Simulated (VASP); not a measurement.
A run of VASP 6.6.1 is set up as follows.

INCAR

```
SYSTEM = Tc
PREC = Accurate
ENCUT = 450
EDIFF = 1E-7
ISMEAR = 1
SIGMA = 0.15
LREAL = .False.
LASPH = .True.
NELM = 120
ALGO = Normal
ISIF = 2
LWAVE = .False.
LCHARG = .False.
GGA = PE
IBRION = 2
NSW = 80
EDIFFG = -0.01
GGA_COMPAT = .False.
NELMIN = 4
```

File KPOINTS:

```
regular mesh
0
Gamma
  7 7 4
  0 0 0
```

File POSCAR:

```
Tc
1.0
    2.7400000000      0.0000000000      0.0000000000
   -1.3700000000      2.3729100000      0.0000000000
    0.0000000000      0.0000000000      4.3980000000
Tc
2
Direct
    0.3333330000      0.6666670000      0.2727380000
    0.6666666667      0.3333333333      0.7500000000
```

Potentials or basis: VASP PAW PBE potentials, release 64 (Tc_pv).

The run is started by

```sh
$ cat potpaw_PBE.64/Tc_pv/POTCAR > POTCAR
$ mpirun -np 1 vasp_std > vasp.out
```

(1) What does it give for the energy gained by relaxing?

(2) Predict the band gap on the k mesh.

Results:

(1) 0.5 meV/atom.

(2) zero (bands 13 and 14 overlap by 2.77 eV).

Caveat: the k points lie up to 0.38 Å⁻¹ apart, too coarse for converged energies and pressures of a metal.

Time and hardware: the PBE relaxation behind this (2 atoms in its input) took 17 s (wall time) on one MPI rank of AMD EPYC 7R43 (Zen 3). The host was shared with other jobs.
